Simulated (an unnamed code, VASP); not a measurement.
One calculation of AlCo2, two programs

File INCAR:

```
PREC     = Accurate       # precision mode
ENCUT    = 600            # plane-wave cutoff, eV
EDIFF    = 1E-6           # SCF threshold, eV
ISMEAR   = 0              # smearing method
SIGMA    = 0.1            # smearing width, eV
LREAL    = False          # projectors in reciprocal space
LASPH    = True           # aspherical terms in the spheres
NELM     = 150            # most SCF steps
ALGO     = Normal         # electronic algorithm
ISIF     = 3              # what is computed and relaxed
LWAVE    = False          # write WAVECAR
LCHARG   = False          # write CHGCAR
ISPIN    = 2              # spin polarisation
MAGMOM   = 0 1.38 1.38    # initial moments
LORBIT   = 11             # projections on sites
LMAXMIX  = 4              # l up to which the mixer works
GGA      = PE             # functional
IBRION   = 2              # ionic algorithm
NSW      = 100            # ionic steps
EDIFFG   = -0.01          # ionic threshold
```

The input KPOINTS:

```
regular mesh
0
Gamma
  12 12 18
```

The input POSCAR:

```
AlCo2
1.0
    4.0125411402      0.0000000000      0.0000000000
   -2.0062705701      3.4749625612      0.0000000000
    0.0000000000      0.0000000000      2.5648615529
Al Co
1 2
Direct
    0.0000000000      0.0000000000      0.0000000000
    0.3333333333      0.6666666667      0.5000000000
    0.6666666667      0.3333333333      0.5000000000
```

Input for the unnamed code:

```yaml
crystal:
  lattice:
    - [4.0125411402, 0.0, 0.0]
    - [-2.0062705701, 3.4749625612, 0.0]
    - [0.0, 0.0, 2.5648615529]
  atoms:
    - { symbol: Al, position: [0.0, 0.0, 0.0] }
    - { symbol: Co, position: [0.3333333333, 0.6666666667, 0.5], spin: 1.38 }
    - { symbol: Co, position: [0.6666666667, 0.3333333333, 0.5], spin: 1.38 }
basis:
  ecutwfc: 420
kpoints:
  mp_grid: { grid: [12, 12, 18] }
hamiltonian:
  xc: pbe
scf:
  occupations: { method: gaussian, width: 0.1 }
output:
  forces: true
  stress: true
  eigenvalues: true
  populations: true
  write_density: true
  write_potential: true
  elf: true
  volumetric_format: npy
magnetization:
  spin_polarized: true
relax:
  adjacent_minimum: "off"
  f_tol: 0.01
  max_steps: 80
  cell: { stress_tol: 0.05 }
```

Alike in both runs: task relaxation of cell and atoms; functional PBE; k mesh 12 × 12 × 18; occupations gaussian, width 0.1 eV; collinear spin.

|  | VASP | unnamed code |
| --- | --- | --- |
| version | VASP 6.6.1 | unnamed code |
| potentials or method | VASP PAW PBE potentials, release 64 (Al, Co) | scalar-relativistic, plane waves, PAW |
| plane-wave cutoff (eV) | 600 | 420 |
| valence electrons in the cell | 21 | 37 |

The unnamed code gave:

```
gap on the k mesh at the Fermi level, each at its own relaxed structure (eV)  : none
net moment per atom (μB)                                                      : 0.79
size of the moment on the site where the two differ most (μB)                 : 1.24
relaxed volume (Å³/atom)                                                      : 11.93
relaxed length of the cell vector where the two differ most in proportion (Å) : 4.010
```

Q: Which values does VASP return?

A: gap on the k mesh at the Fermi level, each at its own relaxed structure (eV): none; net moment per atom (μB): 0.78; size of the moment on the site where the two differ most (μB): 1.22; relaxed volume (Å³/atom): 11.90; relaxed length of the cell vector where the two differ most in proportion (Å): 4.005.

Site moments also hang on the region over which each program counts them. A gap of «none» marks a metal or a gap that the smearing closes. VASP's potentials hold 21 valence electrons a cell and the unnamed code's 37, so a difference there can come from the potentials and not from the codes.

Cost of the runs:

|  | unnamed code | VASP |
| --- | --- | --- |
| wall time | 77 s | not given |
| run on | 1 thread | 1 core |
| processor | Arm Neoverse V2 | virtual AMD Turin |
| launch command | `dft run input.yaml --threads 1 --pin off --max-ram 2560MiB --backend cpu --events-out ev --progress --plain --runs-dir out` | `mpirun -np 1 vasp_std > vasp.out` |

Each time is that of a single run on a shared host, so it is rough. The unnamed code's time covers its whole relaxation, of 4 steps. The unnamed code was a development build. These times show the scale of the cost.
